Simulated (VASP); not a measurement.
Input of a VASP 6.6.1 run:

The input INCAR:

```
SYSTEM = Li
PREC = Accurate ; ENCUT = 520
EDIFF = 1E-7 ; ISMEAR = -1
SIGMA = 0.08 ; LREAL = .False.
LASPH = .True. ; NELM = 100
ALGO = Normal ; ISIF = 2
LWAVE = .False. ; LCHARG = .False.
NBANDS = 12
```

Contents of KPOINTS:

```
Automatic mesh
0
Gamma
  8 8 12
  0 0 0
```

File POSCAR:

```
Li
1.0
    4.4514862324      0.0000000000      0.0000000000
   -2.2257431162      3.8551001618      0.0000000000
    0.0000000000      0.0000000000      2.5931782329
Li
3
Direct
    0.0000000000      0.0000000000      0.0000000000
    0.3333333333      0.6666666667      0.5000000000
    0.6666666667      0.3333333333      0.5000000000
```

Potentials or basis: VASP PAW LDA potentials, release 64 (Li_sv).

The run is started by

```console
$ cat potpaw_LDA.64/Li_sv/POTCAR > POTCAR
$ mpirun -np 1 vasp_std > vasp.out
```

Problem. What does it give for the band gap on the k mesh?

Solution. Zero (an odd number of electrons rules out a gap without spin polarisation).

The LDA single point behind this (3 atoms in its input) took 14 s on one MPI rank of Intel Xeon Platinum 8488C (Sapphire Rapids). The host was shared with other jobs, which can slow a run.
